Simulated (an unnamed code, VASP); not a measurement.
## Ge2TeO3: VASP beside the unnamed code

```xyz
6
Lattice="5.7521 0.0000 0.0000 0.0000 5.7521 0.0000 0.0000 0.0000 3.6085" Properties=species:S:1:pos:R:3 pbc="T T T"
Ge    2.8761    0.0000    0.0000
Ge    0.0000    2.8761    0.0000
Te    2.8761    2.8761    0.0000
O     2.8761    0.0000    1.8042
O     0.0000    2.8761    1.8042
O     0.0000    0.0000    1.8042
```

Alike in both runs: functional PBE; k mesh 8 × 8 × 10; occupations gaussian, width 0.1 eV; no spin polarisation.

The unnamed code relaxed the structure, and its values are those at the end. VASP's run is a single point on that final structure, the one shown.

```csv
,VASP,unnamed code
version,VASP 6.6.1,unnamed code
potentials or method,"VASP PAW PBE potentials, release 64 (Ge_d, Te, O)","scalar-relativistic, plane waves, PAW"
plane-wave cutoff (eV),520,420
valence electrons in the cell,52,62
```

The unnamed code gave:

- gap on the k mesh at the Fermi level (eV): none
- pressure (GPa): 0.0

Task: Which values does VASP return?

Result: gap on the k mesh at the Fermi level (eV): none; pressure (GPa): -0.1.

A gap of «none» marks a metal or a gap that the smearing closes. VASP's potentials hold 52 valence electrons a cell and the unnamed code's 62, so a difference there can come from the potentials and not from the codes.

Spin-orbit coupling is off throughout.

Run times:

|  | VASP | unnamed code |
| --- | --- | --- |
| wall time | not given | 138 s |
| run on | 1 core | 1 thread |
| processor | virtual AMD Turin | Intel Xeon Platinum 8488C (Sapphire Rapids) |
| launch command | `mpirun -np 1 vasp_std > vasp.out` | `dft run input.yaml --threads 1 --pin off --max-ram 2560MiB --backend cpu --events-out ev --progress --plain --runs-dir out` |

Each time is that of a single run on a host shared with other jobs, which can slow it. The unnamed code's time covers its whole relaxation, of 5 steps. The unnamed code was a development build. These times show the scale of the cost.
